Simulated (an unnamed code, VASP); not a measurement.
Ti: VASP beside the unnamed code

```
Ti
1.0
     3.25551    0.00000    0.00000
     0.00000    3.25551    0.00000
     0.00000    0.00000   24.76652
Ti
7
Direct
  0.50000 0.50000 0.30283
  0.00000 0.00000 0.36855
  0.50000 0.50000 0.43428
  0.00000 0.00000 0.50000
  0.50000 0.50000 0.56572
  0.00000 0.00000 0.63145
  0.50000 0.50000 0.69717
```

Alike in both runs: task single point; functional PBE; k mesh 5 × 5 × 1; occupations gaussian, width 0.1 eV; no spin polarisation.

|  | VASP | unnamed code |
| --- | --- | --- |
| version | VASP 6.6.1 | unnamed code |
| potentials or method | VASP PAW PBE potentials, release 64 (Ti_sv) | scalar-relativistic, plane waves, PAW |
| plane-wave cutoff (eV) | 520 | 420 |
| valence electrons in the cell | 84 | 84 |

The unnamed code gave:

* gap on the k mesh at the Fermi level (eV): none
* rms of the force components (eV/Å): 0.217
* work function, face that differs most (eV): 3.26

Task: Which values does VASP return?

Result: gap on the k mesh at the Fermi level (eV): none; rms of the force components (eV/Å): 0.219; work function, face that differs most (eV): 3.26.

Atom by atom the forces differ by 0.004 eV/Å (rms over components). A gap of «none» marks a metal or a gap that the smearing closes.

The k mesh is coarse, so the values compare programs but aren't converged.

How long it took:

- unnamed code: 9.9 s of wall time on 1 thread of an Intel Xeon at 2.7 GHz, started by `dft run input.yaml --threads 1 --pin off --max-ram 2560MiB --backend cpu --events-out ev --progress --plain --runs-dir out`.

Each time is that of a single run on a shared host, so it is rough. A time includes anything else that the run computed. The unnamed code was a development build.
